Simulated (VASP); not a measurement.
# Si5H3C in VASP: notebook, part 2 of 2

VASP 6.6.1.

## Step 3: Relaxation of the atoms, PBE

INCAR reads:

```
SYSTEM = Si5H3C
PREC     = Accurate       ! precision mode
ENCUT    = 520            ! plane-wave cutoff, eV
EDIFF    = 1E-7           ! SCF threshold, eV
ISMEAR   = 0              ! smearing method
SIGMA    = 0.03           ! smearing width, eV
LREAL    = Auto         
LASPH    = .True.         ! aspherical terms in the spheres
NELM     = 100            ! most SCF steps
ALGO     = Normal         ! electronic algorithm
ISIF     = 2              ! what is computed and relaxed
LWAVE    = .False.        ! write WAVECAR
LCHARG   = .False.        ! write CHGCAR
LDIPOL   = .True.       
IDIPOL   = 3            
DIPOL    = 0.5 0.5 0.500
GGA      = PE             ! functional
IBRION   = 2              ! ionic algorithm
NSW      = 80             ! ionic steps
EDIFFG   = -0.01          ! ionic threshold
```

KPOINTS reads:

```
Automatic mesh
0
Gamma
  9 9 1
  0 0 0
```

POSCAR reads:

```
Si5H3C
1.0
    3.8678262877      0.0000000000      0.0000000000
   -1.9339130936      3.3496358637      0.0000000000
    0.0000000000      0.0000000000     31.9417460230
Si C H
10 2 6
Direct
    0.0000000000      0.0000000000      0.2899027496
    0.6666670000      0.3333330000      0.3146202584
    0.6666670000      0.3333330000      0.3887727846
    0.3333330000      0.6666670000      0.4134902934
    0.3333330000      0.6666670000      0.4876428196
    0.0000000000      0.0000000000      0.5123603283
    0.0000000000      0.0000000000      0.5865097066
    0.6666670000      0.3333330000      0.6112272154
    0.6666670000      0.3333330000      0.6853797416
    0.3333330000      0.6666670000      0.7100972504
    0.3333330000      0.6666670000      0.7692674660
    0.0000000000      0.0000000000      0.2307325340
    0.5996324466      0.6666670000      0.7808510532
    0.3333320745      0.9329646026      0.7808510532
    0.0670344789      0.4003693974      0.7808510532
   -0.2662994466      0.0000000000      0.2191489468
    0.0000009255     -0.2662976026      0.2191489468
    0.2662985211      0.2662976026      0.2191489468
```

Potentials or basis: VASP PAW PBE potentials, release 64 (Si, C, H).

The run is started by

```console
$ cat potpaw_PBE.64/Si/POTCAR potpaw_PBE.64/C/POTCAR potpaw_PBE.64/H/POTCAR > POTCAR
$ mpirun -np 1 vasp_std > vasp.out
```

OUTCAR:

```text
SYSTEM = Si5H3C
   PREC = Accurate
   ENCUT = 520
   EDIFF = 1E-7
   ISMEAR = 0
   LREAL = Auto
   LASPH = .True.
   NELM = 100
   ISIF = 2
   GGA = PE
   IBRION = 2
   NSW = 80
   EDIFFG = -0.01

 ion  position               nearest neighbor table
   1  0.000  0.000  0.290-  12 1.89   2 2.37   2 2.37   2 2.37
   2  0.667  0.333  0.315-   1 2.37   1 2.37   1 2.37   3 2.37
   3  0.667  0.333  0.389-   4 2.37   4 2.37   4 2.37   2 2.37
   4  0.333  0.667  0.413-   3 2.37   3 2.37   3 2.37   5 2.37
   5  0.333  0.667  0.488-   6 2.37   6 2.37   6 2.37   4 2.37
   6  0.000  0.000  0.512-   7 2.37   5 2.37   5 2.37   5 2.37
   7  0.000  0.000  0.587-   6 2.37   8 2.37   8 2.37   8 2.37
   8  0.667  0.333  0.611-   7 2.37   7 2.37   7 2.37   9 2.37
[... 492 lines left out ...]

  energy without entropy =      -94.48420124  energy(sigma->0) =      -94.48420124

 E-fermi :   1.5430     XC(G=0):  -5.9803

 val. band max:        1.3936760736   @ k =   0.0000   0.0000   0.0000
 cond. band min:       2.2826332425   @ k =   0.4444   0.0000   0.0000
 fundamental gap:      0.8889571689
 Fermi energy:         1.5429689570

 k-point     1 :       0.0000    0.0000    0.0000
  band No.  band energies     occupation
      1     -12.3219      2.00000
      2     -12.3160      2.00000
      3     -10.2251      2.00000
      4      -9.8568      2.00000
      5      -9.3132      2.00000
      6      -8.7077      2.00000
[... 589 lines left out ...]
     36       6.5184      0.00000
     37       7.1205      0.00000

------------------------ aborting loop because EDIFF is reached ----------------------------------------

 vacuum level on the upper side and lower side of the slab       (xc-potential included)        -0.017        -0.010

  FORCE on cell =-STRESS in cart. coord.  units (eV):
  Direction    XX          YY          ZZ          XY          YZ          ZX
  --------------------------------------------------------------------------------------
  -------------------------------------------------------------------------------------
  Total        0.4289023      0.4289023     -0.3037126      0.0000000      0.0000000     -0.0000000
  in kB        1.6605261      1.6605261     -1.1758452      0.0000001      0.0000000     -0.0000000
  external PRESSURE =       0.7150690 kB  Pullay stress =       0.0000000 kB
[... 33 lines left out ...]
  FREE ENERGIE OF THE ION-ELECTRON SYSTEM (eV)
  ---------------------------------------------------
  free  energy   TOTEN  =       -94.4842012425 eV

  energy  without entropy=      -94.4842012425  energy(sigma->0) =      -94.48420124

 reached required accuracy - stopping structural energy minimisation

 vacuum level on the upper side and lower side of the slab         5.216         5.222
```

CONTCAR:

```text
Si5H3C
   1.00000000000000
     3.8678262876999998    0.0000000000000000    0.0000000000000000
    -1.9339130936000000    3.3496358637000001    0.0000000000000000
     0.0000000000000000    0.0000000000000000   31.9417460230000003
  Si              C               H
    10     2     6
Direct
     0.0000000000000000    0.0000000000000000    0.2898879973524239
     0.6666669999999968    0.3333330000000032    0.3147445935213705
     0.6666669999999968    0.3333330000000032    0.3887858850310876
     0.3333330000000032    0.6666669999999968    0.4135081251394563
     0.3333330000000032    0.6666669999999968    0.4876454189391246
     0.0000000000000000    0.0000000000000000    0.5123577289608713
[... 10 lines left out ...]
     0.0429706222895287    0.7591058790475037    0.2175422558421782
     0.2408950394524963    0.2838638177420287    0.2175422558421782

  0.00000000E+00  0.00000000E+00  0.00000000E+00
  0.00000000E+00  0.00000000E+00  0.00000000E+00
  0.00000000E+00  0.00000000E+00  0.00000000E+00
  0.00000000E+00  0.00000000E+00  0.00000000E+00
  0.00000000E+00  0.00000000E+00  0.00000000E+00
  0.00000000E+00  0.00000000E+00  0.00000000E+00
[... 10 lines left out ...]
  0.00000000E+00  0.00000000E+00  0.00000000E+00
  0.00000000E+00  0.00000000E+00  0.00000000E+00
```

Wall time 1.6 h (1 thread of Intel Xeon 6975P-C (Granite Rapids), shared host); peak memory 0.61 GiB.

What came out:

```yaml
Free_energy: -94.4842 eV
Energy_gained_by_relaxing: 2.4 meV/atom
Ionic_steps: 34
Largest_force_after_relaxing: 0.006 eV/Å
Band_gap_on_the_k_mesh: 0.89 eV (least direct gap 1.54 eV)
```

Forces in eV/Å, atoms in the order of the input:
```
Si   0.000  0.000  0.001
Si   0.000  0.000  0.003
Si   0.000  0.000 -0.002
Si   0.000  0.000 -0.004
Si   0.000  0.000 -0.004
Si   0.000  0.000  0.004
Si   0.000  0.000  0.004
Si   0.000  0.000  0.002
Si   0.000  0.000 -0.003
Si   0.000  0.000 -0.001
C    0.000  0.000 -0.006
C    0.000  0.000  0.006
H    0.000  0.002  0.000
H   -0.002 -0.002  0.000
H    0.002 -0.001  0.000
H    0.000 -0.002  0.000
H    0.002  0.002  0.000
H   -0.002  0.001  0.000
```

Step by step:
| step | energy change (eV) | largest force (eV/Å) | pressure (GPa) |
| --- | --- | --- | --- |
| 1 | 0.0000 | 0.4882 | 0.44 |
| 2 | -0.0179 | 0.1673 | 0.27 |
| 3 | -0.0180 | 0.1719 | 0.26 |
| 4 | -0.0240 | 0.1098 | 0.21 |
| 5 | -0.0242 | 0.1504 | 0.20 |
| 6 | -0.0274 | 0.0787 | 0.31 |
| 7 | -0.0275 | 0.0800 | 0.30 |
| 8 | -0.0289 | 0.0482 | 0.28 |
| 9 | -0.0295 | 0.0563 | 0.25 |
| 10 | -0.0306 | 0.0287 | 0.23 |
| 11 | -0.0309 | 0.0489 | 0.21 |
| 12 | -0.0316 | 0.0390 | 0.19 |
| 13 | -0.0321 | 0.0982 | 0.16 |
| 14 | -0.0327 | 0.0832 | 0.17 |
| 15 | -0.0343 | 0.0592 | 0.19 |
| 16 | -0.0355 | 0.1399 | 0.22 |
| 17 | -0.0358 | 0.1277 | 0.21 |
| 18 | -0.0368 | 0.0907 | 0.20 |
| 19 | -0.0382 | 0.0931 | 0.17 |
| 20 | -0.0390 | 0.1506 | 0.09 |
| 21 | -0.0391 | 0.1355 | 0.11 |
| 22 | -0.0401 | 0.1097 | 0.09 |
| 23 | -0.0421 | 0.0861 | 0.04 |
| 24 | -0.0424 | 0.0885 | 0.01 |
| 25 | -0.0430 | 0.0326 | 0.05 |
| 26 | -0.0430 | 0.0395 | 0.05 |
| 27 | -0.0432 | 0.0269 | 0.06 |
| 28 | -0.0433 | 0.0189 | 0.08 |
| 29 | -0.0434 | 0.0165 | 0.08 |
| 30 | -0.0434 | 0.0123 | 0.07 |
| 31 | -0.0434 | 0.0229 | 0.07 |
| 32 | -0.0435 | 0.0155 | 0.07 |
| 33 | -0.0435 | 0.0129 | 0.07 |
| 34 | -0.0435 | 0.0064 | 0.07 |

Final structure:
```xyz
18
Lattice="3.8678 0.0000 0.0000 -1.9339 3.3496 0.0000 0.0000 0.0000 31.9417" Properties=species:S:1:pos:R:3 pbc="T T T"
Si    0.0000    0.0000    9.2595
Si    1.9339    1.1165   10.0535
Si    1.9339    1.1165   12.4185
Si    0.0000    2.2331   13.2082
Si    0.0000    2.2331   15.5762
Si    0.0000    0.0000   16.3656
Si    0.0000    0.0000   18.7336
Si    1.9339    1.1165   19.5232
Si    1.9339    1.1165   21.8883
Si    0.0000    2.2331   22.6822
C     0.0000    2.2331   24.6005
C     0.0000    0.0000    7.3412
H     1.0148    2.3770   24.9931
H    -0.6321    3.0400   24.9931
H    -0.3828    1.2823   24.9931
H     0.9191    3.2057    6.9487
H    -1.3018    2.5427    6.9487
H     0.3828    0.9508    6.9487
```

Levels at points of the mesh, in eV from the valence-band top:
| k point | band 25 | band 26 | band 27 | band 28 | band 29 | band 30 |
| --- | --- | --- | --- | --- | --- | --- |
| (0.00, 0.00, 0.00) | -0.22 | 0.00 | 0.00 | 1.54 | 1.66 | 1.82 |
